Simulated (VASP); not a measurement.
# H4CN2O (P-42_1m) in VASP: single point with HSE06

Aim: the single point of H4CN2O with HSE06.

Everything below comes from runs of VASP 6.6.1. Logs are shortened: lines on timing, memory, paths and dates and some standing lists are left out, and cuts for length are marked.

## (1) The cell of the first run

Symmetry: P-42_1m, No. 113, tetragonal system. Conventional cell: a = 5.577 Å, b = 5.577 Å, c = 4.671 Å, α = 90.00°, β = 90.00°, γ = 90.00°. Within 1.4 Å of H (site symmetry m) lie 1 N at 1.01 Å. H (site symmetry m) has 1 N at 1.01 Å within 1.4 Å. Within 1.7 Å of C (site symmetry 2mm) lie 1 O at 1.26 Å and 2 N at 1.34 Å. Within 1.4 Å of N (site symmetry m) lie 2 H at 1.01 Å and 1 C at 1.34 Å. O (site symmetry 2mm) has 1 C at 1.26 Å within 1.7 Å.

## (2) Single point, HSE06

POSCAR reads:

```
H4CN2O
1.0
    5.5765592100      0.0000000000      0.0000000000
    0.0000000000      5.5765592100      0.0000000000
    0.0000000000      0.0000000000      4.6710345900
H C N O
8 2 4 2
Direct
    0.2577016800      0.7577016800      0.2811983100
    0.7577016800      0.7422983200      0.7188016900
    0.7422983200      0.2422983200      0.2811983100
    0.2422983200      0.2577016800      0.7188016900
    0.1435360200      0.6435360200      0.9598562300
    0.6435360200      0.8564639800      0.0401437700
    0.8564639800      0.3564639800      0.9598562300
    0.3564639800      0.1435360200      0.0401437700
    0.0000000000      0.5000000000      0.3260573500
    0.5000000000      0.0000000000      0.6739426500
    0.1454359500      0.6454359500      0.1763180500
    0.6454359500      0.8545640500      0.8236819500
    0.8545640500      0.3545640500      0.1763180500
    0.3545640500      0.1454359500      0.8236819500
    0.0000000000      0.5000000000      0.5962003600
    0.5000000000      0.0000000000      0.4037996400
```

INCAR.step1 reads:

```
SYSTEM = H4CN2O
  PREC = Accurate
  ENCUT = 520
  EDIFF = 1E-5
  ISMEAR = -1
  SIGMA = 0.02
  LREAL = Auto
  LASPH = .True.
  NELM = 100
  ALGO = Normal
  ISIF = 2
  LWAVE = .True.
  LCHARG = .False.
  GGA = PE
  NBANDS = 38
```

INCAR.step2 reads:

```
SYSTEM = H4CN2O
  PREC = Accurate
  ENCUT = 520
  EDIFF = 1E-7
  ISMEAR = -1
  SIGMA = 0.02
  LREAL = Auto
  LASPH = .True.
  NELM = 100
  ALGO = Normal
  ISIF = 2
  LWAVE = .False.
  LCHARG = .False.
  GGA = PE
  LHFCALC = .True.
  HFSCREEN = 0.2079
  PRECFOCK = Fast
  ISTART = 1
  NBANDS = 38
```

KPOINTS reads:

```
Automatic mesh
0
Gamma
  2 2 4
  0 0 0
```

Potentials or basis: VASP PAW PBE potentials, release 64 (H, C, N, O).

On the command line:

```sh
> cat potpaw_PBE.64/H/POTCAR potpaw_PBE.64/C/POTCAR potpaw_PBE.64/N/POTCAR potpaw_PBE.64/O/POTCAR > POTCAR
> cp INCAR.step1 INCAR
> mpirun -np 1 vasp_std > vasp.out
> cp INCAR.step2 INCAR
> mpirun -np 1 vasp_std > vasp.out
```

OUTCAR:

```text
SYSTEM = H4CN2O
   PREC = Accurate
   ENCUT = 520
   EDIFF = 1E-7
   ISMEAR = -1
   LREAL = Auto
   LASPH = .True.
   NELM = 100
   ISIF = 2
   GGA = PE
   LHFCALC = .True.
   HFSCREEN = 0.2079
   PRECFOCK = Fast
   ISTART = 1

 ion  position               nearest neighbor table
   1  0.258  0.758  0.281-  11 1.01
   2  0.758  0.742  0.719-  12 1.01
   3  0.742  0.242  0.281-  13 1.01
   4  0.242  0.258  0.719-  14 1.01
   5  0.144  0.644  0.960-  11 1.01
   6  0.644  0.856  0.040-  12 1.01
   7  0.856  0.356  0.960-  13 1.01
   8  0.356  0.144  0.040-  14 1.01
   9  0.000  0.500  0.326-  15 1.26  13 1.34  11 1.34
  10  0.500  0.000  0.674-  16 1.26  14 1.34  12 1.34
  11  0.145  0.645  0.176-   5 1.01   1 1.01   9 1.34
  12  0.645  0.855  0.824-   6 1.01   2 1.01  10 1.34
  13  0.855  0.355  0.176-   7 1.01   3 1.01   9 1.34
  14  0.355  0.145  0.824-   8 1.01   4 1.01  10 1.34
  15  0.000  0.500  0.596-   9 1.26
  16  0.500  0.000  0.404-  10 1.26

  LATTYP: Found a simple tetragonal cell.
 ALAT       =     5.5765592100
 C/A-ratio  =     0.8376194736

  Lattice vectors:

 A1 = (   5.5765592100,   0.0000000000,   0.0000000000)
 A2 = (   0.0000000000,   5.5765592100,   0.0000000000)
 A3 = (   0.0000000000,   0.0000000000,   4.6710345900)

Analysis of symmetry for initial positions (statically):
=====================================================================
 Subroutine PRICEL returns:
 Original cell was already a primitive cell.

 Routine SETGRP: Setting up the symmetry group for a
 simple tetragonal supercell.

 Subroutine GETGRP returns: Found  8 space group operations
 (whereof  4 operations were pure point group operations)
 out of a pool of 16 trial point group operations.

The static configuration has the point symmetry S_4 .
 The point group associated with its full space group is D_2d.

Analysis of symmetry for dynamics (positions and initial velocities):
=====================================================================
 Subroutine PRICEL returns:
 Original cell was already a primitive cell.

 Routine SETGRP: Setting up the symmetry group for a
 simple tetragonal supercell.

 Subroutine GETGRP returns: Found  8 space group operations
 (whereof  4 operations were pure point group operations)
 out of a pool of 16 trial point group operations.

The dynamic configuration has the point symmetry S_4 .
 The point group associated with its full space group is D_2d.

 Subroutine INISYM returns: Found  8 space group operations
 (whereof  4 operations are pure point group operations),
 and found     1 'primitive' translations

----------------------------------------------------------------------------------------

                                     Primitive cell

  volume of cell :     145.2599

  direct lattice vectors                    reciprocal lattice vectors
     5.576559210  0.000000000  0.000000000     0.179322045  0.000000000  0.000000000
     0.000000000  5.576559210  0.000000000     0.000000000  0.179322045  0.000000000
     0.000000000  0.000000000  4.671034590     0.000000000  0.000000000  0.214085334

  length of vectors
     5.576559210  5.576559210  4.671034590     0.179322045  0.179322045  0.214085334

  position of ions in fractional coordinates (direct lattice)
     0.257701680  0.757701680  0.281198310
     0.757701680  0.742298320  0.718801690
     0.742298320  0.242298320  0.281198310
     0.242298320  0.257701680  0.718801690
     0.143536020  0.643536020  0.959856230
     0.643536020  0.856463980  0.040143770
[... 8 lines left out ...]
     0.000000000  0.500000000  0.596200360
     0.500000000  0.000000000  0.403799640

  ion indices of the primitive-cell ions
   primitive index   ion index
                 1           1
                 2           2
                 3           3
                 4           4
                 5           5
                 6           6
[... 8 lines left out ...]
                15          15
                16          16

----------------------------------------------------------------------------------------

 KPOINTS: Automatic mesh

Automatic generation of k-mesh.
 Grid dimensions read from file:
 generate k-points for:    2    2    4

 Generating k-lattice:

  Cartesian coordinates                     Fractional coordinates (reciprocal lattice)
     0.089661022  0.000000000  0.000000000     0.500000000  0.000000000  0.000000000
     0.000000000  0.089661022  0.000000000     0.000000000  0.500000000  0.000000000
     0.000000000  0.000000000  0.053521333     0.000000000  0.000000000  0.250000000

  Length of vectors
     0.089661022  0.089661022  0.053521333

  Shift w.r.t. Gamma in fractional coordinates (k-lattice)
     0.000000000  0.000000000  0.000000000

 Subroutine IBZKPT returns following result:
 ===========================================

 Found      9 irreducible k-points:

 Following reciprocal coordinates:
            Coordinates               Weight
  0.000000  0.000000  0.000000      1.000000
  0.500000  0.000000  0.000000      2.000000
  0.500000  0.500000  0.000000      1.000000
  0.000000  0.000000  0.250000      2.000000
  0.500000  0.000000  0.250000      4.000000
  0.500000  0.500000  0.250000      2.000000
  0.000000  0.000000  0.500000      1.000000
  0.500000  0.000000  0.500000      2.000000
  0.500000  0.500000  0.500000      1.000000
   k-points           NKPTS =      9   k-points in BZ     NKDIM =     16   number of bands    NBANDS=     38
   number of dos      NEDOS =    301   number of ions     NIONS =     16
   total plane-waves  NPLWV =  63504
   dimension x,y,z NGX =    42 NGY =   42 NGZ =   36
   dimension x,y,z NGXF=    84 NGYF=   84 NGZF=   72
   ions per type =               8   2   4   2
   NGX,Y,Z   is equivalent  to a cutoff of  12.52, 12.52, 12.81 a.u.
   NGXF,Y,Z  is equivalent  to a cutoff of  25.04, 25.04, 25.63 a.u.
 SYSTEM =  H4CN2O
   PREC   = accura    normal or accurate (medium, high low for compatibility)
   ISTART =      1    job   : 0-new  1-cont  2-samecut
   ICHARG =      0    charge: 1-file 2-atom 10-const
   ISPIN  =      1    spin polarized calculation?
   LNONCOLLINEAR =      F non collinear calculations
   LSORBIT =      F    spin-orbit coupling
   LASPH  =      T    aspherical Exc in radial PAW
   ENCUT  =  520.0 eV  38.22 Ry    6.18 a.u.  10.37 10.37  8.69*2*pi/ulx,y,z
   NELM   =    100;   NELMIN=  2; NELMDL=  0     # of ELM steps
   EDIFF  = 0.1E-06   stopping-criterion for ELM
   LREAL  =      T    real-space projection
   EDIFFG = 0.1E-05   stopping-criterion for IOM
   NSW    =      0    number of steps for IOM
   IBRION =     -1    ionic relax: 0-MD 1-quasi-New 2-CG
   NFREE  =      0    steps in history (QN), initial steepest desc. (CG)
   ISIF   =      2    stress and relaxation
   ISYM   =      3    0-nonsym 1-usesym 2-fastsym
   POTIM  = 0.5000    time-step for ionic-motion
   TEBEG  =    0.0;   TEEND  =   0.0 temperature during run
   PSTRESS=    0.0 pullay stress
   NELECT =      48.0000    total number of electrons
   NUPDOWN=      -1.0000    fix difference up-down
   EMIN   =  10.00;   EMAX   =-10.00  energy-range for DOS
   EFERMI =   0.00;   METHOD = LEGACY
   ISMEAR =    -1;   SIGMA  =   0.02  broadening in eV -4-tet -1-fermi 0-gaus
   EFERMI_NEDOS =   21; number of points for ismear=-14 and -15
   IALGO  =     38    algorithm
   IMIX   =      1    mixing-type and parameters
     AMIX     =   0.40;   BMIX     =  1.00
     AMIX_MAG =   1.60;   BMIX_MAG =  1.00
  volume/ion in A,a.u.               =       9.08        61.27
  Fermi-wavevector in a.u.,A,eV,Ry     =   1.131810  2.138810 17.428965  1.280993
  Thomas-Fermi vector in A             =   2.268509
   LORBIT       =      0    0 simple, 1 ext, 2 COOP (PROOUT), +10 PAW based schemes
   GGA     = PE    functional components
   LHFCALC =     T    Hartree Fock is set to
   PRECFOCK=fast      Normal, Fast or Accurate (Low or Medium for compatibility)
   ENCUT4O =  -1.0   cutoff for four orbital integrals eV
   NKREDX  =     1    reduce k-point grid by
   NKREDY  =     1    reduce k-point grid by
   NKREDZ  =     1    reduce k-point grid by
   AEXX    =    0.2500 exact exchange contribution
   HFSCREEN=    0.2079 screening length (either q_TF or 0.3 A-1)
   HFSCREENC=   0.2079 screening length for correlation (either q_TF or 0.3 A-1)
   ENCUTFOCK=  -1.0 apply spherical cutoff to Coloumb kernel
   IVDW    =     0    specifies the selected vdW correction
   LEPSILON=     F    determine dielectric tensor
   LRPA    =     F    only Hartree local field effects (RPA)
 non-spin polarized calculation
  energy-cutoff  :      520.00
  volume of cell :      145.26
 maximum number of plane-waves:      3944
 NGX is ok and might be reduce to    42
  NGX = 24; NGY = 24; NGZ = 20

 number of electron      47.9999990 magnetization

 Free energy of the ion-electron system (eV)
  ---------------------------------------------------
  ext. energy  EPLUGINS =         0.00000000
  ---------------------------------------------------
  free energy    TOTEN  =      -116.54274785 eV

  energy without entropy =     -116.54274785  energy(sigma->0) =     -116.54274785

 E-fermi :  -1.6758     XC(G=0):  -6.6071

 val. band max:       -2.1809595970   @ k =   0.0000   0.0000   0.0000
 cond. band min:       4.4137848249   @ k =   0.0000   0.0000   0.0000
 fundamental gap:      6.5947444219
 Fermi energy:        -1.6758480353

 k-point     1 :       0.0000    0.0000    0.0000
  band No.  band energies     occupation
      1     -24.5250      2.00000
      2     -24.3286      2.00000
      3     -20.6609      2.00000
      4     -20.6232      2.00000
      5     -19.4736      2.00000
      6     -19.4736      2.00000
[... 28 lines left out ...]
     35      10.9356      0.00000
     36      11.1845      0.00000

 k-point     2 :       0.5000    0.0000    0.0000
  band No.  band energies     occupation
      1     -24.4276      2.00000
      2     -24.4276      2.00000
      3     -20.6408      2.00000
      4     -20.6408      2.00000
      5     -19.4728      2.00000
      6     -19.4728      2.00000
[... 28 lines left out ...]
     35      10.9196      0.00000
     36      10.9196      0.00000

 k-point     3 :       0.5000    0.5000    0.0000
  band No.  band energies     occupation
      1     -24.4255      2.00000
      2     -24.4255      2.00000
      3     -20.6320      2.00000
      4     -20.6320      2.00000
      5     -19.4915      2.00000
      6     -19.4915      2.00000
[... 28 lines left out ...]
     35      10.7474      0.00000
     36      10.7474      0.00000
[... 157 lines left out ...]
 k-point     8 :       0.5000    0.0000    0.5000
  band No.  band energies     occupation
      1     -24.3180      2.00000
      2     -24.3180      2.00000
      3     -20.9584      2.00000
      4     -20.9584      2.00000
      5     -19.4259      2.00000
      6     -19.4259      2.00000
[... 28 lines left out ...]
     35      10.5522      0.00000
     36      10.5522      0.00000

 k-point     9 :       0.5000    0.5000    0.5000
  band No.  band energies     occupation
      1     -24.3174      2.00000
      2     -24.3174      2.00000
      3     -20.9384      2.00000
      4     -20.9384      2.00000
      5     -19.4593      2.00000
      6     -19.4593      2.00000
[... 28 lines left out ...]
     35      11.2796      0.00000
     36      11.2796      0.00000
 [bands above 36 left out]

------------------------ aborting loop because EDIFF is reached ----------------------------------------

  FORCE on cell =-STRESS in cart. coord.  units (eV):
  Direction    XX          YY          ZZ          XY          YZ          ZX
  --------------------------------------------------------------------------------------
  -------------------------------------------------------------------------------------
  Total       -0.0812197     -0.0812197     -0.2293067      0.0000000      0.0000000      0.0000000
  in kB       -0.8958317     -0.8958317     -2.5291914      0.0000000      0.0000000      0.0000000
  external PRESSURE =      -1.4402850 kB  Pullay stress =       0.0000000 kB

 VOLUME and BASIS-vectors are now :
 -----------------------------------------------------------------------------
  energy-cutoff  :      520.00
  volume of cell :      145.26
      direct lattice vectors                 reciprocal lattice vectors
     5.576559210  0.000000000  0.000000000     0.179322045  0.000000000  0.000000000
     0.000000000  5.576559210  0.000000000     0.000000000  0.179322045  0.000000000
     0.000000000  0.000000000  4.671034590     0.000000000  0.000000000  0.214085334

 POSITION                                       TOTAL-FORCE (eV/Angst)
 -----------------------------------------------------------------------------------
      1.43709      4.22537      1.31349        -0.026060     -0.026060     -0.030111
      4.22537      4.13947      3.35755        -0.026060      0.026060      0.030111
      4.13947      1.35119      1.31349         0.026060      0.026060     -0.030111
      1.35119      1.43709      3.35755         0.026060     -0.026060      0.030111
      0.80044      3.58872      4.48352        -0.012536     -0.012536      0.061668
      3.58872      4.77612      0.18751        -0.012536      0.012536     -0.061668
[... 8 lines left out ...]
      0.00000      2.78828      2.78487         0.000000      0.000000      0.024960
      2.78828      0.00000      1.88616         0.000000      0.000000     -0.024960
 -----------------------------------------------------------------------------------
    total drift:                               -0.000000     -0.000000      0.000000

  FREE ENERGIE OF THE ION-ELECTRON SYSTEM (eV)
  ---------------------------------------------------
  free  energy   TOTEN  =      -116.5427478512 eV

  energy  without entropy=     -116.5427478512  energy(sigma->0) =     -116.54274785
```

Wall time 13 min (1 thread of AMD EPYC 7R13 (Zen 3), shared host); peak memory 0.36 GiB.

What came out:

```yaml
Free_energy: -116.5427 eV
Pressure: -0.1 GPa
Largest_force: 0.267 eV/Å
Band_gap_on_the_k_mesh: 6.59 eV
```

Forces in eV/Å, atoms in the order of the input:
```
H   -0.026 -0.026 -0.030
H   -0.026  0.026  0.030
H    0.026  0.026 -0.030
H    0.026 -0.026  0.030
H   -0.013 -0.013  0.062
H   -0.013  0.013 -0.062
H    0.013  0.013  0.062
H    0.013 -0.013 -0.062
C    0.000  0.000 -0.267
C    0.000  0.000  0.267
N   -0.106 -0.106  0.107
N   -0.106  0.106 -0.107
N    0.106  0.106  0.107
N    0.106 -0.106 -0.107
O    0.000  0.000  0.025
O    0.000  0.000 -0.025
```

Stress tensor (GPa, compression positive):
```
-0.09  0.00  0.00
 0.00 -0.09  0.00
 0.00  0.00 -0.25
```

Levels at points of the mesh, in eV from the valence-band top:
```csv
k point,band 20,band 21,band 22,band 23,band 24,band 25,band 26,band 27,band 28,band 29
"(0.00, 0.00, 0.00)",-1.42,-1.13,-0.70,-0.70,0.00,6.59,7.64,7.64,9.61,10.55
"(0.50, 0.00, 0.00)",-1.49,-0.82,-0.82,-0.35,-0.35,7.33,7.33,8.29,8.29,10.59
"(0.50, 0.50, 0.00)",-1.41,-0.75,-0.75,-0.27,-0.27,7.18,7.18,8.75,8.75,9.70
"(0.00, 0.00, 0.50)",-0.99,-0.91,-0.67,-0.67,-0.20,7.85,8.07,8.07,8.79,10.34
"(0.50, 0.00, 0.50)",-1.16,-0.76,-0.76,-0.33,-0.33,7.91,7.91,8.90,8.90,10.08
"(0.50, 0.50, 0.50)",-1.05,-0.73,-0.73,-0.25,-0.25,7.84,7.84,9.72,9.72,9.91
```

Caveat: the k points lie up to 0.56 Å⁻¹ apart; this functional lacks dispersion, which holds the molecules together, so the pressure and a relaxed volume are unreliable; the PAW data sets were made with another functional, which shifts forces and pressure a little.
